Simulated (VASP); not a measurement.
A run of VASP 6.6.1 is set up as follows.

INCAR

```
PREC     = Accurate       # precision mode
ENCUT    = 600            # plane-wave cutoff, eV
EDIFF    = 1E-7           # SCF threshold, eV
ISMEAR   = 0              # smearing method
SIGMA    = 0.02           # smearing width, eV
LREAL    = F              # projectors in reciprocal space
LASPH    = T              # aspherical terms in the spheres
NELM     = 120            # most SCF steps
ALGO     = Normal         # electronic algorithm
ISIF     = 3              # what is computed and relaxed
LWAVE    = F              # write WAVECAR
LCHARG   = F              # write CHGCAR
GGA      = PE             # functional
IVDW     = 12             # dispersion correction
IBRION   = 2              # ionic algorithm
NSW      = 70             # ionic steps
EDIFFG   = -0.005         # ionic threshold
GGA_COMPAT= F            
NELMIN   = 4
```

Contents of KPOINTS:

```
Automatic mesh
0
Gamma
  8 8 8
```

POSCAR

```
CaO
1.0
    0.0000000000      2.4150559802      2.4150559802
    2.4150559802      0.0000000000      2.4150559802
    2.4150559802      2.4150559802      0.0000000000
Ca O
1 1
Direct
    0.0000000000      0.0000000000      0.0000000000
    0.5000000000      0.5000000000      0.5000000000
```

Potentials or basis: VASP PAW PBE potentials, release 64 (Ca_sv, O).

The run is started by

```console
$ cat potpaw_PBE.64/Ca_sv/POTCAR potpaw_PBE.64/O/POTCAR > POTCAR
$ mpirun -np 1 vasp_std > vasp.out
```

**Question.** Estimate the relaxed volume.

**Answer.** 13.74 Å³/atom.

**Question.** Predict the band gap on the k mesh.

**Answer.** 3.63 eV (least direct gap 4.01 eV).

**Question.** Estimate the relaxed cell.

**Answer.** a = 3.387 Å, b = 3.387 Å, c = 3.387 Å, α = 60.00°, β = 60.00°, γ = 60.00°.

**Question.** Estimate the space group after relaxing (to 0.1 Å).

**Answer.** Fm-3m (No. 225).

Final structure:
```
CELL_PARAMETERS angstrom
0.00000 2.39520 2.39520
2.39520 0.00000 2.39520
2.39520 2.39520 0.00000
ATOMIC_POSITIONS crystal
Ca 0.00000 0.00000 0.00000
O 0.50000 0.50000 0.50000
```

A k mesh can miss the band edges.

Run time: the PBE+D3(BJ) cell relaxation behind this (2 atoms in its input) took 52 s of wall time on one MPI rank of AMD EPYC (Zen 3). The host was shared with other jobs.
